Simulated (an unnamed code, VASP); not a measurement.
# Two plane-wave programs on Ga2SiS

Contents of INCAR:

```
SYSTEM = Ga2SiS
  ALGO = Normal
  EDIFF = 1E-7
  EDIFFG = -0.08
  ENCUT = 500
  GGA = PE
  GGA_COMPAT = .FALSE.
  IBRION = 2
  ISIF = 3
  ISMEAR = 0
  LASPH = .TRUE.
  LCHARG = .FALSE.
  LREAL = .FALSE.
  LWAVE = .FALSE.
  NELM = 120
  NELMIN = 4
  NSW = 36
  PREC = Accurate
  SIGMA = 0.15
```

Contents of KPOINTS:

```
k-points
0
G
  4 3 3
  0 0 0
```

File POSCAR:

```
Ga2SiS
1.0
    3.6955338500      0.0000000000      0.0000000000
    0.0000000000      4.3362967500      0.0000000000
    0.0000000000      0.0000000000      4.9620110900
Ga Si S
2 1 1
Direct
    0.0000000000      0.7186180800      0.0000000000
    0.0000000000      0.2813819200      0.0000000000
    0.5000000000      0.5000000000      0.5000000000
    0.0000000000      0.5000000000      0.5000000000
```

Input for the unnamed code:

```yaml
crystal:
  lattice:
    - [3.69553385, 0.0, 0.0]
    - [0.0, 4.33629675, 0.0]
    - [0.0, 0.0, 4.96201109]
  atoms:
    - { symbol: Ga, position: [0.0, 0.71861808, 0.0] }
    - { symbol: Ga, position: [0.0, 0.28138192, 0.0] }
    - { symbol: Si, position: [0.5, 0.5, 0.5] }
    - { symbol: S, position: [0.0, 0.5, 0.5] }
basis:
  ecutwfc: 420
kpoints:
  mp_grid: { grid: [4, 3, 3] }
hamiltonian:
  xc: pbe
scf:
  occupations: { method: gaussian, width: 0.15 }
  lower_state_search: "off"
output:
  forces: true
  stress: true
  eigenvalues: true
relax:
  adjacent_minimum: "off"
  f_tol: 0.08
  max_steps: 16
  cell: { stress_tol: 0.8 }
```

Alike in both runs: task relaxation of cell and atoms; functional PBE; k mesh 4 × 3 × 3; occupations gaussian, width 0.15 eV; no spin polarisation.

|  | VASP | unnamed code |
| --- | --- | --- |
| version | VASP 6.6.1 | unnamed code |
| potentials or method | VASP PAW PBE potentials, release 64 (Ga_d, Si, S) | scalar-relativistic, plane waves, PAW |
| plane-wave cutoff (eV) | 500 | 420 |
| valence electrons in the cell | 36 | 36 |

```tsv
	VASP	unnamed code	unnamed code less VASP
gap on the k mesh at the Fermi level, each at its own relaxed structure (eV)	none	none	-
relaxed volume (Å³/atom)	31.71	32.47	+0.761
relaxed length of the cell vector where the two differ most in proportion (Å)	5.339	5.428	+0.0893
```

A gap of «none» marks a metal or a gap that the smearing closes.

The k mesh is coarse, so the values compare programs but aren't converged. Noted on VASP's run: the volume moved by over 15 %.

How long it took:

- unnamed code: 40 s of wall time on 1 thread of an Intel Xeon at 2.5 GHz (Skylake/Cascade Lake), started by `dft run input.yaml --threads 1 --pin off --max-ram 2560MiB --backend cpu --events-out ev --progress --plain --runs-dir out`.

Each run was timed once on a shared host, so it is rough. The unnamed code's time covers its whole relaxation, of 11 steps. The unnamed code was a development build. These times show the scale of the cost.
